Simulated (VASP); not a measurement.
# CdS (F-43m) in VASP: further runs, part 2 of 2

VASP 6.6.1.

### Step 6. Relaxation of cell and atoms, PBE

Contents of INCAR:

```
SYSTEM = CdS
PREC = Accurate
ENCUT = 500
EDIFF = 1E-7
ISMEAR = 0
SIGMA = 0.1
LREAL = .FALSE.
LASPH = .TRUE.
NELM = 120
ALGO = Normal
ISIF = 3
LWAVE = .FALSE.
LCHARG = .FALSE.
GGA = PE
IBRION = 2
NSW = 80
EDIFFG = -0.05
GGA_COMPAT = .FALSE.
NELMIN = 4
```

Contents of KPOINTS:

```
Automatic mesh
0
G
  6 6 6
  0 0 0
```

Contents of POSCAR:

```
CdS
1.0
    0.0000000000      2.6939229339      2.6939229339
    2.6939229339      0.0000000000      2.6939229339
    2.6939229339      2.6939229339      0.0000000000
Cd S
1 1
Direct
    0.2500000000      0.2500000000      0.2500000000
    0.0000000000      0.0000000000      0.0000000000
```

Potentials or basis: VASP PAW PBE potentials, release 64 (Cd, S).

Run with:

```sh
> cat potpaw_PBE.64/Cd/POTCAR potpaw_PBE.64/S/POTCAR > POTCAR
> mpirun -np 1 vasp_std > vasp.out
```

OUTCAR:

```text
SYSTEM = CdS
   PREC = Accurate
   ENCUT = 500
   EDIFF = 1E-7
   ISMEAR = 0
   LREAL = .FALSE.
   LASPH = .TRUE.
   NELM = 120
   ISIF = 3
   GGA = PE
   IBRION = 2
   NSW = 80
   EDIFFG = -0.05
   NELMIN = 4

 ion  position               nearest neighbor table
   1  0.250  0.250  0.250-   2 2.33   2 2.33   2 2.33   2 2.33
   2  0.000  0.000  0.000-   1 2.33   1 2.33   1 2.33   1 2.33

  LATTYP: Found a face centered cubic cell.
 ALAT       =     5.3878458678

  Lattice vectors:

 A1 = (   0.0000000000,   2.6939229339,   2.6939229339)
 A2 = (   2.6939229339,   0.0000000000,   2.6939229339)
 A3 = (   2.6939229339,   2.6939229339,   0.0000000000)

Analysis of symmetry for initial positions (statically):
=====================================================================
 Subroutine PRICEL returns:
 Original cell was already a primitive cell.

 Routine SETGRP: Setting up the symmetry group for a
 face centered cubic supercell.

 Subroutine GETGRP returns: Found 24 space group operations
 (whereof 24 operations were pure point group operations)
 out of a pool of 48 trial point group operations.

The static configuration has the point symmetry T_d .

Analysis of symmetry for dynamics (positions and initial velocities):
=====================================================================
 Subroutine PRICEL returns:
[... 121 lines left out ...]
  volume/ion in A,a.u.               =      19.55       131.93
  Fermi-wavevector in a.u.,A,eV,Ry     =   1.264068  2.388742 21.740319  1.597868
  Thomas-Fermi vector in A             =   2.397393
   LORBIT       =      0    0 simple, 1 ext, 2 COOP (PROOUT), +10 PAW based schemes
   GGA     = PE    functional components
   LHFCALC =     F    Hartree Fock is set to
   AEXX    =    0.0000 exact exchange contribution
   IVDW    =     0    specifies the selected vdW correction
   LEPSILON=     F    determine dielectric tensor
   LRPA    =     F    only Hartree local field effects (RPA)
 conjugate gradient relaxation of ions
 non-spin polarized calculation
 Gauss-broadening in eV      SIGMA  =   0.10
  energy-cutoff  :      500.00
  volume of cell :       39.10
 maximum number of plane-waves:      1018
   NGX = 13   NGY = 13   NGZ = 13

--------------------------------------- Ionic step        1  -------------------------------------------

 number of electron      18.0000008 magnetization

 Free energy of the ion-electron system (eV)
  ---------------------------------------------------
  ext. energy  EPLUGINS =         0.00000000
  ---------------------------------------------------
  free energy    TOTEN  =        -5.18633583 eV

  energy without entropy =       -5.18633583  energy(sigma->0) =       -5.18633583

 E-fermi :   4.1984     XC(G=0): -10.3171

 val. band max:        3.7391543002   @ k =   0.0000   0.0000   0.0000
 cond. band min:       5.3523693134   @ k =   0.0000   0.0000   0.0000
 fundamental gap:      1.6132150132
 Fermi energy:         4.1983502600
[... 588 lines left out ...]
--------------------------------------- Ionic step        3  -------------------------------------------

 number of electron      18.0000004 magnetization

 Free energy of the ion-electron system (eV)
  ---------------------------------------------------
  ext. energy  EPLUGINS =         0.00000000
  ---------------------------------------------------
  free energy    TOTEN  =        -6.12994284 eV

  energy without entropy =       -6.12994284  energy(sigma->0) =       -6.12994284

 E-fermi :   1.3658     XC(G=0):  -8.9276

 val. band max:        0.9216244877   @ k =   0.0000   0.0000   0.0000
 cond. band min:       1.9626857610   @ k =   0.0000   0.0000   0.0000
 fundamental gap:      1.0410612734
 Fermi energy:         1.3657937206
[... 283 lines left out ...]
  FREE ENERGIE OF THE ION-ELECTRON SYSTEM (eV)
  ---------------------------------------------------
  free  energy   TOTEN  =        -6.1299428358 eV

  energy  without entropy=       -6.1299428358  energy(sigma->0) =       -6.12994284

 reached required accuracy - stopping structural energy minimisation
```

OSZICAR:

```text
N       E                     dE             d eps       ncg     rms          rms(c)
DAV:   1     0.113338779499E+03    0.11334E+03   -0.90370E+03   416   0.125E+03
DAV:   2    -0.156627565953E+01   -0.11491E+03   -0.10893E+03   466   0.311E+02
DAV:   3    -0.573913431791E+01   -0.41729E+01   -0.41606E+01   496   0.602E+01
[... 34 lines left out ...]
DAV:   8    -0.612994127396E+01    0.73232E-05   -0.42927E-05   436   0.623E-02    0.122E-02
DAV:   9    -0.612994162533E+01   -0.35138E-06   -0.27319E-06   501   0.154E-02    0.543E-03
DAV:  10    -0.612994250197E+01   -0.87663E-06   -0.95309E-07   426   0.790E-03    0.278E-03
DAV:  11    -0.612994277395E+01   -0.27198E-06   -0.17712E-07   475   0.328E-03    0.416E-04
DAV:  12    -0.612994283576E+01   -0.61812E-07   -0.18514E-08   258   0.129E-03
   3 F= -.61299428E+01 E0= -.61299428E+01  d E =-.943607E+00
```

CONTCAR:

```text
CdS
   1.00000000000000
    -0.0000000000000000    2.9631709630671943    2.9631709630671943
     2.9631709630671943    0.0000000000000000    2.9631709630671943
     2.9631709630671943    2.9631709630671943   -0.0000000000000000
  Cd              S
     1     1
Direct
     0.2500000000000000    0.2500000000000000    0.2500000000000000
     0.0000000000000000    0.0000000000000000    0.0000000000000000

  0.00000000E+00  0.00000000E+00  0.00000000E+00
  0.00000000E+00  0.00000000E+00  0.00000000E+00
```

It took 39 s on 1 thread of Intel Xeon 8259CL, shared host; peak memory 0.16 GiB.

What came out:

* Free energy: -6.1299 eV
* Relaxed volume: 26.02 Å³/atom
* Relaxed cell: a = 4.191 Å, b = 4.191 Å, c = 4.191 Å, α = 60.00°, β = 60.00°, γ = 60.00°
* Space group after relaxing (to 0.1 Å): F-43m (No. 216)
* Energy gained by relaxing: 471.8 meV/atom
* Ionic steps: 3
* Pressure after relaxing: 0.0 GPa
* Band gap on the k mesh: 1.04 eV

Step by step:
```tsv
step	energy change (eV)	largest force (eV/Å)	pressure (GPa)	volume (Å³)
1	0.0000	0.0000	30.36	39.10
2	-0.6166	0.0000	-7.11	64.04
3	-0.9436	0.0000	-0.02	52.04
```

Final structure:
```cif
data_structure
_symmetry_space_group_name_H-M 'P 1'
_symmetry_Int_Tables_number 1
_cell_length_a 4.1906
_cell_length_b 4.1906
_cell_length_c 4.1906
_cell_angle_alpha 60.000
_cell_angle_beta 60.000
_cell_angle_gamma 60.000
_cell_volume 52.04
loop_
_atom_site_label
_atom_site_type_symbol
_atom_site_fract_x
_atom_site_fract_y
_atom_site_fract_z
_atom_site_occupancy
Cd1 Cd 0.25000 0.25000 0.25000 1
S1 S 0.00000 0.00000 0.00000 1
```

Caveat: the volume moved by over 15 % at a fixed basis, so the end points are rough.

### Step 7. Relaxation of cell and atoms, PBE

This run uses another cell than the first one, of 25.92 Å³/atom.

Contents of INCAR:

```
PREC     = Accurate       # precision mode
ENCUT    = 500            # plane-wave cutoff, eV
EDIFF    = 1E-7           # SCF threshold, eV
ISMEAR   = 0              # smearing method
SIGMA    = 0.02           # smearing width, eV
LREAL    = False          # projectors in reciprocal space
LASPH    = True           # aspherical terms in the spheres
NELM     = 120            # most SCF steps
ALGO     = Normal         # electronic algorithm
ISIF     = 3              # what is computed and relaxed
LWAVE    = False          # write WAVECAR
LCHARG   = False          # write CHGCAR
GGA      = PE             # functional
IBRION   = 2              # ionic algorithm
NSW      = 80             # ionic steps
EDIFFG   = -0.01          # ionic threshold
GGA_COMPAT= False        
NELMIN   = 4
```

Contents of KPOINTS:

```
Automatic mesh
0
Gamma
  8 8 8
```

Contents of POSCAR:

```
CdS
1.0
    0.0000000000      2.9593622266      2.9593622266
    2.9593622266      0.0000000000      2.9593622266
    2.9593622266      2.9593622266      0.0000000000
Cd S
1 1
Direct
    0.2500000000      0.2500000000      0.2500000000
    0.0000000000      0.0000000000      0.0000000000
```

Run with:

```sh
> cat potpaw_PBE.64/Cd/POTCAR potpaw_PBE.64/S/POTCAR > POTCAR
> mpirun -np 1 vasp_std > vasp.out
```

Run time: 51 s. Hardware: 1 thread of Intel Xeon 8259CL, shared host; peak memory 0.19 GiB.

The run converged. Its results:

```yaml
Free_energy: -6.1473 eV
Relaxed_volume: 26.16 Å³/atom
Relaxed_cell: a = 4.198 Å, b = 4.198 Å, c = 4.198 Å, α = 60.00°, β = 60.00°, γ = 60.00°
Space_group_after_relaxing_to_0.1_Å: F-43m (No. 216)
Energy_gained_by_relaxing: 0.4 meV/atom
Ionic_steps: 3
Pressure_after_relaxing: 0.0 GPa
Band_gap_on_the_k_mesh: 1.03 eV
```

The path:
```csv
step,energy change (eV),largest force (eV/Å),pressure (GPa),volume (Å³)
1,0.0000,0.0000,0.51,51.84
2,-0.0007,0.0000,-0.14,52.46
3,-0.0008,0.0000,0.01,52.31
```

Final structure:
```cif
data_structure
_symmetry_space_group_name_H-M 'P 1'
_symmetry_Int_Tables_number 1
_cell_length_a 4.1980
_cell_length_b 4.1980
_cell_length_c 4.1980
_cell_angle_alpha 60.000
_cell_angle_beta 60.000
_cell_angle_gamma 60.000
_cell_volume 52.31
loop_
_atom_site_label
_atom_site_type_symbol
_atom_site_fract_x
_atom_site_fract_y
_atom_site_fract_z
_atom_site_occupancy
Cd1 Cd 0.25000 0.25000 0.25000 1
S1 S 0.00000 0.00000 0.00000 1
```

Levels at points of the mesh, in eV from the valence-band top:
```
           k point  band 5  band 6  band 7  band 8  band 9  band 10  band 11  band 12  band 13
(0.00, 0.00, 0.00)   -7.14   -7.14    0.00    0.00    0.00     1.03     6.55     6.55     6.55
(0.50, 0.00, 0.00)   -7.11   -6.81   -4.09   -0.68   -0.68     2.93     7.00     7.00     7.31
(0.50, 0.50, 0.00)   -7.07   -6.75   -3.72   -1.70   -1.70     3.64     4.27     9.02    10.46
```

### Step 8. Overview

```csv
task,cell,k mesh,smearing,gap on the mesh (eV),pressure (GPa),relaxed volume (Å³/atom)
single point,"a = 3.810 Å, angles 60.0°, 2 atoms",6 × 6 × 6,gaussian 0.1 eV,1.61,30.4,-
single point,"a = 4.185 Å, angles 60.0°, 2 atoms",6 × 6 × 6,gaussian 0.1 eV,1.05,0.5,-
single point,"a = 4.191 Å, angles 60.0°, 2 atoms",8 × 8 × 8,gaussian 0.02 eV,1.04,0.3,-
relaxation of cell and atoms,"relaxed from a = 3.810 Å, angles 60.0°, 2 atoms",6 × 6 × 6,gaussian 0.1 eV,1.04,0.0,26.02
relaxation of cell and atoms,"relaxed from a = 4.185 Å, angles 60.0°, 2 atoms",8 × 8 × 8,gaussian 0.02 eV,1.03,0.0,26.16
```

Alike in all rows: level PBE; potentials or basis VASP PAW PBE potentials, release 64 (Cd, S); no spin polarisation; cutoff (eV) 500.

Caveats: the cell stands under pressure (at least some runs); the volume moved by over 15 % at a fixed basis, so the end points are rough (at least some runs).

Total energies depend on the potentials used, so only differences within one code and one set of settings carry meaning.
